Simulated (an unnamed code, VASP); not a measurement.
# One calculation of K3Te2, two programs

INCAR

```
SYSTEM = K3Te2
PREC     = Accurate       ! precision mode
ENCUT    = 500            ! plane-wave cutoff, eV
EDIFF    = 1E-7           ! SCF threshold, eV
ISMEAR   = 0              ! smearing method
SIGMA    = 0.1            ! smearing width, eV
LREAL    = .False.        ! projectors in reciprocal space
LASPH    = .True.         ! aspherical terms in the spheres
NELM     = 120            ! most SCF steps
ALGO     = Normal         ! electronic algorithm
ISIF     = 3              ! what is computed and relaxed
LWAVE    = .False.        ! write WAVECAR
LCHARG   = .False.        ! write CHGCAR
GGA      = PE             ! functional
IBRION   = 2              ! ionic algorithm
NSW      = 90             ! ionic steps
EDIFFG   = -0.04          ! ionic threshold
GGA_COMPAT= .False.      
NELMIN   = 4
```

The input KPOINTS:

```
regular mesh
0
Gamma
  3 3 3
  0 0 0
```

The input POSCAR:

```
K3Te2
1.0
    3.8427907140      2.2186362531      6.9944561736
   -3.8427907140      2.2186362531      6.9944561736
    0.0000000000     -4.4372725064      6.9944561736
K Te
6 4
Direct
    0.0562500000      0.4437500000      0.7500000000
    0.7500000000      0.0562500000      0.4437500000
    0.4437500000      0.7500000000      0.0562500000
    0.9437500000      0.5562500000      0.2500000000
    0.2500000000      0.9437500000      0.5562500000
    0.5562500000      0.2500000000      0.9437500000
    0.8521800000      0.8521800000      0.8521800000
    0.6478200000      0.6478200000      0.6478200000
    0.1478200000      0.1478200000      0.1478200000
    0.3521800000      0.3521800000      0.3521800000
```

Input for the unnamed code:

```yaml
crystal:
  lattice:
    - [3.842790714, 2.2186362531, 6.9944561736]
    - [-3.842790714, 2.2186362531, 6.9944561736]
    - [0.0, -4.4372725064, 6.9944561736]
  atoms:
    - { symbol: K, position: [0.05625, 0.44375, 0.75] }
    - { symbol: K, position: [0.75, 0.05625, 0.44375] }
    - { symbol: K, position: [0.44375, 0.75, 0.05625] }
    - { symbol: K, position: [0.94375, 0.55625, 0.25] }
    - { symbol: K, position: [0.25, 0.94375, 0.55625] }
    - { symbol: K, position: [0.55625, 0.25, 0.94375] }
    - { symbol: Te, position: [0.85218, 0.85218, 0.85218] }
    - { symbol: Te, position: [0.64782, 0.64782, 0.64782] }
    - { symbol: Te, position: [0.14782, 0.14782, 0.14782] }
    - { symbol: Te, position: [0.35218, 0.35218, 0.35218] }
basis:
  ecutwfc: 420
kpoints:
  mp_grid: { grid: [3, 3, 3] }
hamiltonian:
  xc: pbe
scf:
  occupations: { method: gaussian, width: 0.1 }
  lower_state_search: "off"
output:
  forces: true
  stress: true
  eigenvalues: true
relax:
  adjacent_minimum: "off"
  f_tol: 0.04
  max_steps: 70
  cell: { stress_tol: 0.4 }
```

Alike in both runs: task relaxation of cell and atoms; functional PBE; k mesh 3 × 3 × 3; occupations gaussian, width 0.1 eV; no spin polarisation.

|  | VASP | unnamed code |
| --- | --- | --- |
| version | VASP 6.6.1 | unnamed code |
| potentials or method | VASP PAW PBE potentials, release 64 (K_sv, Te), cutoff 500 eV | scalar-relativistic, plane waves, PAW |
| valence electrons in the cell | 78 | 118 |

```tsv
	VASP	unnamed code	unnamed code less VASP
gap on the k mesh at the Fermi level, each at its own relaxed structure (eV)	0.82	0.82	+0.001
relaxed volume (Å³/atom)	41.84	41.80	-0.036
relaxed length of the cell vector where the two differ most in proportion (Å)	7.569	7.567	-0.0024
```

VASP's potentials hold 78 valence electrons a cell and the unnamed code's 118, so a difference there can come from the potentials and not from the codes.

Neither program's run includes spin-orbit coupling. Noted on VASP's run: the volume moved by over 15 %.

Time and hardware:

|  | unnamed code | VASP |
| --- | --- | --- |
| wall time | 195 s | not given |
| run on | 1 thread | 1 core |
| processor | Intel Xeon 6975P-C (Granite Rapids) | Intel Xeon 6975P-C (Granite Rapids) |
| launch command | `dft run input.yaml --threads 1 --pin off --max-ram 2560MiB --backend cpu --events-out ev --progress --plain --runs-dir out` | `mpirun -np 1 vasp_std > vasp.out` |

Each time is that of a single run on a host shared with other jobs, which can slow it. The unnamed code's time covers its whole relaxation, of 22 steps. The unnamed code was a development build.
